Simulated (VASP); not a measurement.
# Zr3Si (Pmma) in VASP: a series of runs

The runs below take Zr3Si through single point, with PBEsol.

Program: VASP 6.6.1. These are calculated values, not measurements. Logs are shortened: lines on timing, memory, paths and dates and some standing lists are left out, and cuts for length are marked.

## (1) The cell of the first run

It takes space group Pmma (No. 51, orthorhombic). Conventional cell: a = 4.913 Å, b = 6.017 Å, c = 10.921 Å, α = 90.00°, β = 90.00°, γ = 90.00°. Zr (site symmetry mm2) has 8 Zr at 2.91 to 3.11 Å and 4 Si at 2.97 to 3.01 Å within 3.8 Å. Zr (site symmetry mm2) has 8 Zr at 2.91 to 3.55 Å and 4 Si at 2.97 to 3.01 Å within 3.8 Å. Within 3.8 Å of Zr (site symmetry m) lie 8 Zr at 2.91 to 3.55 Å and 4 Si at 2.97 to 3.46 Å. Within 3.8 Å of Zr (site symmetry m) lie 8 Zr at 2.91 to 3.11 Å and 4 Si at 2.97 to 3.01 Å. Within 3.9 Å of Si (site symmetry mm2) lie 12 Zr at 2.97 to 3.46 Å. Within 3.9 Å of Si (site symmetry mm2) lie 12 Zr at 2.97 to 3.01 Å.

## (2) Single point, PBEsol (the distance across one plane changed)

File INCAR:

```
PREC = Accurate
ENCUT = 520
EDIFF = 1E-6
ISMEAR = 0
SIGMA = 0.15
LREAL = Auto
LASPH = True
NELM = 60
ALGO = Fast
ISIF = 2
LWAVE = False
LCHARG = False
GGA = PS
NBANDS = 94
KPAR = 4
```

File KPOINTS:

```
Automatic mesh
0
Gamma
  7 8 4
```

File POSCAR:

```
Zr3Si
1.0
    3.0083331042     -5.2105857826      0.0000000000
    0.0000000000      0.0000000000     -4.9128345295
    9.4580120146      5.4605857826      0.0000000000
Zr Si
12 4
Direct
    1.0000000000      0.2500000000      0.6415153651
    0.5000000000      0.2500000000      0.1644066820
    0.2415578130      0.2500000000      0.8720140250
    0.7415578130      0.2500000000      0.3949053420
    0.7584421870      0.2500000000      0.8720140250
    0.2584421870      0.2500000000      0.3949053420
    0.5000000000      0.7500000000      0.7898106840
    0.0000000000      0.7500000000      0.3127020010
    0.2584421870      0.7500000000      0.5593120240
    0.7584421870      0.7500000000      0.0822033410
    0.7415578130      0.7500000000      0.5593120240
    0.2415578130      0.7500000000      0.0822033410
    0.0000000000      0.7500000000      0.7951811383
    0.5000000000      0.7500000000      0.3180724553
    0.5000000000      0.2500000000      0.6361449107
    0.0000000000      0.2500000000      0.1590362277
```

Potentials or basis: VASP PAW PBE potentials, release 64 (Zr_sv, Si).

On the command line:

```console
$ cat potpaw_PBE.64/Zr_sv/POTCAR potpaw_PBE.64/Si/POTCAR > POTCAR
$ mpirun -np 4 vasp_std > vasp.out
```

OUTCAR:

```text
PREC = Accurate
   ENCUT = 520
   EDIFF = 1E-6
   ISMEAR = 0
   LREAL = Auto
   LASPH = True
   NELM = 60
   ISIF = 2
   GGA = PS

 ion  position               nearest neighbor table
   1  0.000  0.250  0.642-   3 2.91   5 2.91  13 2.97  13 2.97  15 3.01  15 3.01  11 3.04  11 3.04
                             9 3.04   9 3.04   4 3.11   6 3.11
   2  0.500  0.250  0.164-   4 2.91   6 2.91  14 2.97  14 2.97  16 3.01  16 3.01  12 3.04  12 3.04
                            10 3.04  10 3.04   3 3.55   5 3.55
   3  0.242  0.250  0.872-   1 2.91   5 2.91  13 2.97  13 2.97  15 3.01   7 3.04   7 3.04   5 3.11
                            12 3.36  12 3.36  16 3.46   2 3.55
   4  0.742  0.250  0.395-   2 2.91   6 2.91  14 2.97  14 2.97  16 3.01  15 3.01   8 3.04   8 3.04
                            11 3.04  11 3.04   6 3.11   1 3.11
   5  0.758  0.250  0.872-   1 2.91   3 2.91  13 2.97  13 2.97  15 3.01   7 3.04   7 3.04   3 3.11
                            10 3.36  10 3.36  16 3.46   2 3.55
   6  0.258  0.250  0.395-   2 2.91   4 2.91  14 2.97  14 2.97  16 3.01  15 3.01   8 3.04   8 3.04
                             9 3.04   9 3.04   4 3.11   1 3.11
   7  0.500  0.750  0.790-   9 2.91  11 2.91  15 2.97  15 2.97  13 3.01  13 3.01   5 3.04   5 3.04
                             3 3.04   3 3.04  10 3.55  12 3.55
   8  0.000  0.750  0.313-  10 2.91  12 2.91  16 2.97  16 2.97  14 3.01  14 3.01   6 3.04   6 3.04
                             4 3.04   4 3.04   9 3.11  11 3.11
   9  0.258  0.750  0.559-   7 2.91  11 2.91  15 2.97  15 2.97  13 3.01  14 3.01   6 3.04   6 3.04
                             1 3.04   1 3.04  11 3.11   8 3.11
  10  0.758  0.750  0.082-   8 2.91  12 2.91  16 2.97  16 2.97  14 3.01   2 3.04   2 3.04  12 3.11
                             5 3.36   5 3.36  13 3.46   7 3.55
  11  0.742  0.750  0.559-   7 2.91   9 2.91  15 2.97  15 2.97  13 3.01  14 3.01   4 3.04   4 3.04
                             1 3.04   1 3.04   9 3.11   8 3.11
  12  0.242  0.750  0.082-   8 2.91  10 2.91  16 2.97  16 2.97  14 3.01   2 3.04   2 3.04  10 3.11
                             3 3.36   3 3.36  13 3.46   7 3.55
  13  0.000  0.750  0.795-   1 2.97   1 2.97   3 2.97   3 2.97   5 2.97   5 2.97  11 3.01   9 3.01
                             7 3.01   7 3.01  12 3.46  10 3.46
  14  0.500  0.750  0.318-   2 2.97   2 2.97   4 2.97   4 2.97   6 2.97   6 2.97  12 3.01  10 3.01
                             8 3.01   8 3.01  11 3.01   9 3.01
  15  0.500  0.250  0.636-   7 2.97   7 2.97   9 2.97   9 2.97  11 2.97  11 2.97   5 3.01   3 3.01
                             1 3.01   1 3.01   6 3.01   4 3.01
  16  0.000  0.250  0.159-   8 2.97   8 2.97  10 2.97  10 2.97  12 2.97  12 2.97   6 3.01   4 3.01
                             2 3.01   2 3.01   5 3.46   3 3.46

  LATTYP: Found a simple orthorhombic cell.
 ALAT       =     4.9128345295
 B/A-ratio  =     1.2246832602
 C/A-ratio  =     2.2229878698

  Lattice vectors:

 A1 = (   0.0000000000,   0.0000000000,   4.9128345295)
 A2 = (   3.0083331042,  -5.2105857826,   0.0000000000)
 A3 = (   9.4580120146,   5.4605857826,   0.0000000000)

Analysis of symmetry for initial positions (statically):
=====================================================================
 Subroutine PRICEL returns:
 Original cell was already a primitive cell.

 Routine SETGRP: Setting up the symmetry group for a
 simple orthorhombic supercell.

 Subroutine GETGRP returns: Found  8 space group operations
 (whereof  2 operations were pure point group operations)
 out of a pool of  8 trial point group operations.

The static configuration has the point symmetry C_1h.
 The point group associated with its full space group is D_2h.

Analysis of symmetry for dynamics (positions and initial velocities):
=====================================================================
 Subroutine PRICEL returns:
 Original cell was already a primitive cell.

 Routine SETGRP: Setting up the symmetry group for a
 simple orthorhombic supercell.

 Subroutine GETGRP returns: Found  8 space group operations
 (whereof  2 operations were pure point group operations)
 out of a pool of  8 trial point group operations.

The dynamic configuration has the point symmetry C_1h.
 The point group associated with its full space group is D_2h.

 Subroutine INISYM returns: Found  8 space group operations
 (whereof  2 operations are pure point group operations),
 and found     1 'primitive' translations

----------------------------------------------------------------------------------------

                                     Primitive cell

  volume of cell :     322.8177

  direct lattice vectors                    reciprocal lattice vectors
     3.008333104 -5.210585783  0.000000000     0.083102499 -0.143937751  0.000000000
     0.000000000  0.000000000 -4.912834530     0.000000000  0.000000000 -0.203548480
     9.458012015  5.460585783  0.000000000     0.079297848  0.045782634  0.000000000

  length of vectors
[... 59 lines left out ...]

 Subroutine IBZKPT returns following result:
 ===========================================

 Found     60 irreducible k-points:

 Following reciprocal coordinates:
            Coordinates               Weight
  0.000000  0.000000  0.000000      1.000000
  0.142857  0.000000  0.000000      2.000000
  0.285714  0.000000  0.000000      2.000000
  0.428571  0.000000 -0.000000      2.000000
  0.000000  0.125000  0.000000      2.000000
  0.142857  0.125000  0.000000      4.000000
[... 16 lines left out ...]
  0.285714  0.000000  0.250000      4.000000
  0.428571  0.000000  0.250000      4.000000
 [... further k-points ...]
   k-points           NKPTS =     60   k-points in BZ     NKDIM =     60   number of bands    NBANDS=     94
   number of dos      NEDOS =    301   number of ions     NIONS =     16
   total plane-waves  NPLWV = 161280
   dimension x,y,z NGX =    48 NGY =   40 NGZ =   84
   dimension x,y,z NGXF=    96 NGYF=   80 NGZF=  168
   ions per type =              12   4
   NGX,Y,Z   is equivalent  to a cutoff of  13.26, 13.54, 12.79 a.u.
   NGXF,Y,Z  is equivalent  to a cutoff of  26.53, 27.07, 25.57 a.u.
 SYSTEM =  unknown system
   PREC   = accura    normal or accurate (medium, high low for compatibility)
   ISTART =      0    job   : 0-new  1-cont  2-samecut
   ICHARG =      2    charge: 1-file 2-atom 10-const
   ISPIN  =      1    spin polarized calculation?
   LNONCOLLINEAR =      F non collinear calculations
   LSORBIT =      F    spin-orbit coupling
   LASPH  =      T    aspherical Exc in radial PAW
   ENCUT  =  520.0 eV  38.22 Ry    6.18 a.u.  11.19  9.13 20.31*2*pi/ulx,y,z
   NELM   =     60;   NELMIN=  2; NELMDL= -5     # of ELM steps
   EDIFF  = 0.1E-05   stopping-criterion for ELM
   LREAL  =      T    real-space projection
   EDIFFG = 0.1E-04   stopping-criterion for IOM
   NSW    =      0    number of steps for IOM
   IBRION =     -1    ionic relax: 0-MD 1-quasi-New 2-CG
   NFREE  =      0    steps in history (QN), initial steepest desc. (CG)
   ISIF   =      2    stress and relaxation
   ISYM   =      2    0-nonsym 1-usesym 2-fastsym
   POTIM  = 0.5000    time-step for ionic-motion
   TEBEG  =    0.0;   TEEND  =   0.0 temperature during run
   PSTRESS=    0.0 pullay stress
   NELECT =     160.0000    total number of electrons
   NUPDOWN=      -1.0000    fix difference up-down
   EMIN   =  10.00;   EMAX   =-10.00  energy-range for DOS
   EFERMI =   0.00;   METHOD = LEGACY
   ISMEAR =     0;   SIGMA  =   0.15  broadening in eV -4-tet -1-fermi 0-gaus
   EFERMI_NEDOS =   21; number of points for ismear=-14 and -15
   IALGO  =     68    algorithm
   IMIX   =      4    mixing-type and parameters
     AMIX     =   0.40;   BMIX     =  1.00
     AMIX_MAG =   1.60;   BMIX_MAG =  1.00
  volume/ion in A,a.u.               =      20.18       136.16
  Fermi-wavevector in a.u.,A,eV,Ry     =   1.295575  2.448281 22.837560  1.678513
  Thomas-Fermi vector in A             =   2.427086
   LORBIT       =      0    0 simple, 1 ext, 2 COOP (PROOUT), +10 PAW based schemes
   GGA     = PS    functional components
   LHFCALC =     F    Hartree Fock is set to
   AEXX    =    0.0000 exact exchange contribution
   IVDW    =     0    specifies the selected vdW correction
   LEPSILON=     F    determine dielectric tensor
   LRPA    =     F    only Hartree local field effects (RPA)
 non-spin polarized calculation
 RMM-DIIS sequential band-by-band and
 Gauss-broadening in eV      SIGMA  =   0.15
  energy-cutoff  :      520.00
  volume of cell :      322.82
 maximum number of plane-waves:      8738
 NGX is ok and might be reduce to    48

 number of electron     160.0000002 magnetization

 Free energy of the ion-electron system (eV)
  ---------------------------------------------------
  ext. energy  EPLUGINS =         0.00000000
  ---------------------------------------------------
  free energy    TOTEN  =      -137.64663205 eV

  energy without entropy =     -137.51771759  energy(sigma->0) =     -137.58217482

 E-fermi :   9.4650     XC(G=0): -11.3871

 val. band max:        9.4594284979   @ k =   0.1429   0.3750   0.5000
 cond. band min:       9.4662708636   @ k =   0.0000   0.5000   0.0000
 fundamental gap:      0.0068423657
 Fermi energy:         9.4649628471

 k-point     1 :       0.0000    0.0000    0.0000
  band No.  band energies     occupation
      1     -39.2276      2.00000
      2     -39.1975      2.00000
      3     -39.0929      2.00000
      4     -39.0676      2.00000
      5     -39.0252      2.00000
      6     -39.0030      2.00000
[... 2269 lines left out ...]
     91      10.7407      0.00000
     92      10.7536      0.00000

 [... further k-points ...]

 [bands above 92 left out]

------------------------ aborting loop because EDIFF is reached ----------------------------------------

  FORCE on cell =-STRESS in cart. coord.  units (eV):
  Direction    XX          YY          ZZ          XY          YZ          ZX
  --------------------------------------------------------------------------------------
  -------------------------------------------------------------------------------------
  Total       -9.8713106     -4.9889061     -5.7913064     -4.2282863      0.0000000      0.0000000
  in kB      -48.9923325    -24.7604555    -28.7428506    -20.9854210      0.0000000      0.0000000
  external PRESSURE =     -34.1652129 kB  Pullay stress =       0.0000000 kB

 VOLUME and BASIS-vectors are now :
 -----------------------------------------------------------------------------
  energy-cutoff  :      520.00
  volume of cell :      322.82
      direct lattice vectors                 reciprocal lattice vectors
     3.008333104 -5.210585783  0.000000000     0.083102499 -0.143937751  0.000000000
     0.000000000  0.000000000 -4.912834530     0.000000000  0.000000000 -0.203548480
     9.458012015  5.460585783  0.000000000     0.079297848  0.045782634  0.000000000

 POSITION                                       TOTAL-FORCE (eV/Angst)
 -----------------------------------------------------------------------------------
      6.06746      3.50305     -1.22821         0.014037      0.008104      0.000000
      3.05913     -1.70754     -1.22821        -0.737224     -0.425637      0.000000
      8.97421      3.50305     -1.22821         1.025597      0.234465      0.000000
      5.96587     -1.70754     -1.22821         0.057963     -0.013253      0.000000
     10.52917      0.80978     -1.22821         0.715851      0.770961     -0.000000
      4.51250      0.80978     -1.22821         0.017504      0.056824      0.000000
[... 8 lines left out ...]
      7.52083      0.86843     -1.22821         0.105502      0.060912      0.000000
      1.50417      0.86843     -1.22821        -0.426818     -0.246424      0.000000
 -----------------------------------------------------------------------------------
    total drift:                                0.000008      0.000004     -0.000000

  FREE ENERGIE OF THE ION-ELECTRON SYSTEM (eV)
  ---------------------------------------------------
  free  energy   TOTEN  =      -137.6466320497 eV

  energy  without entropy=     -137.5177175891  energy(sigma->0) =     -137.58217482
```

Wall time 55 min (4 MPI ranks of Oxide Virtual Turin-like, shared host); peak memory 1.1 GiB.

Results:

| Property | Result |
| --- | --- |
| Free energy | -137.6466 eV |
| Pressure | -3.4 GPa |
| Largest force | 1.052 eV/Å |
| Band gap on the k mesh | zero (bands 80 and 81 overlap by 0.38 eV) |

Forces in eV/Å, atoms in the order of the input:
```
Zr   0.014  0.008  0.000
Zr  -0.737 -0.426  0.000
Zr   1.026  0.234  0.000
Zr   0.058 -0.013  0.000
Zr   0.716  0.771  0.000
Zr   0.018  0.057  0.000
Zr   0.737  0.426  0.000
Zr  -0.014 -0.008  0.000
Zr  -0.058  0.013  0.000
Zr  -1.026 -0.234  0.000
Zr  -0.018 -0.057  0.000
Zr  -0.716 -0.771  0.000
Si   0.427  0.246  0.000
Si  -0.106 -0.061  0.000
Si   0.106  0.061  0.000
Si  -0.427 -0.246  0.000
```

Caveat: the cell differs from its parent crystal (the distance across one plane changed); the cell stands under tension; the PAW data sets were made with another functional, which shifts forces and pressure a little.

## (3) Single point, PBEsol (the distance across one plane changed)

Edit INCAR of step 2 so:

```diff
@@ -7,3 +7,3 @@
 LASPH = True
-NELM = 60
+NELM = 100
 ALGO = Fast
```

File KPOINTS:

```
regular mesh
0
Gamma
  7 8 4
```

File POSCAR:

```
Zr3Si
1.0
    3.0083331042     -5.2105857826      0.0000000000
    0.0000000000      0.0000000000     -4.9128345295
    9.8910247165      5.7105857826      0.0000000000
Zr Si
12 4
Direct
    1.0000000000      0.2500000000      0.6134308835
    0.5000000000      0.2500000000      0.1572092294
    0.2415578130      0.2500000000      0.8338386934
    0.7415578130      0.2500000000      0.3776170393
    0.7584421870      0.2500000000      0.8338386934
    0.2584421870      0.2500000000      0.3776170393
    0.5000000000      0.7500000000      0.7552340787
    0.0000000000      0.7500000000      0.2990124246
    0.2584421870      0.7500000000      0.5348262688
    0.7584421870      0.7500000000      0.0786046147
    0.7415578130      0.7500000000      0.5348262688
    0.2415578130      0.7500000000      0.0786046147
    0.0000000000      0.7500000000      0.7603694234
    0.5000000000      0.7500000000      0.3041477693
    0.5000000000      0.2500000000      0.6082955388
    0.0000000000      0.2500000000      0.1520738847
```

Potentials or basis: VASP PAW PBE potentials, release 64 (Zr_sv, Si).

On the command line:

```console
$ cat potpaw_PBE.64/Zr_sv/POTCAR potpaw_PBE.64/Si/POTCAR > POTCAR
$ mpirun -np 4 vasp_std > vasp.out
```

Wall time 31 min (4 MPI ranks of Oxide Virtual Turin-like, shared host); peak memory 1.2 GiB.

Results (log left out):

| Quantity | Value |
| --- | --- |
| Free energy | -135.7993 eV |
| Pressure | -4.4 GPa |
| Largest force | 1.099 eV/Å |
| Band gap on the k mesh | zero (bands 80 and 81 overlap by 0.36 eV) |

Forces on the atoms (eV/Å):
```
Zr  -0.036 -0.021  0.000
Zr  -0.683 -0.394  0.000
Zr   1.096  0.080  0.000
Zr   0.083 -0.026  0.000
Zr   0.617  0.909  0.000
Zr   0.019  0.085  0.000
Zr   0.683  0.394  0.000
Zr   0.036  0.021  0.000
Zr  -0.083  0.026  0.000
Zr  -1.096 -0.080  0.000
Zr  -0.019 -0.085  0.000
Zr  -0.617 -0.909  0.000
Si   0.275  0.159  0.000
Si  -0.183 -0.105  0.000
Si   0.183  0.105  0.000
Si  -0.275 -0.159  0.000
```

Stress tensor (GPa, compression positive):
```
-5.65 -1.96  0.00
-1.96 -3.39  0.00
 0.00  0.00 -4.17
```

Levels at points of the mesh, in eV from the Fermi level:
| k point | band 77 | band 78 | band 79 | band 80 | band 81 | band 82 | band 83 | band 84 |
| --- | --- | --- | --- | --- | --- | --- | --- | --- |
| (0.00, 0.00, 0.00) | -0.67 | -0.28 | -0.18 | -0.12 | 0.19 | 0.22 | 0.38 | 0.43 |
| (0.00, 0.50, 0.00) | -0.52 | -0.52 | -0.30 | -0.30 | -0.06 | -0.06 | 0.08 | 0.08 |
| (0.00, 0.00, 0.50) | -0.71 | -0.62 | -0.20 | 0.05 | 0.10 | 0.44 | 0.50 | 0.52 |
| (0.00, 0.50, 0.50) | -0.68 | -0.68 | -0.33 | -0.33 | -0.06 | -0.06 | 0.03 | 0.03 |

Caveat: the cell differs from its parent crystal (the distance across one plane changed); the cell stands under tension; the PAW data sets were made with another functional, which shifts forces and pressure a little.
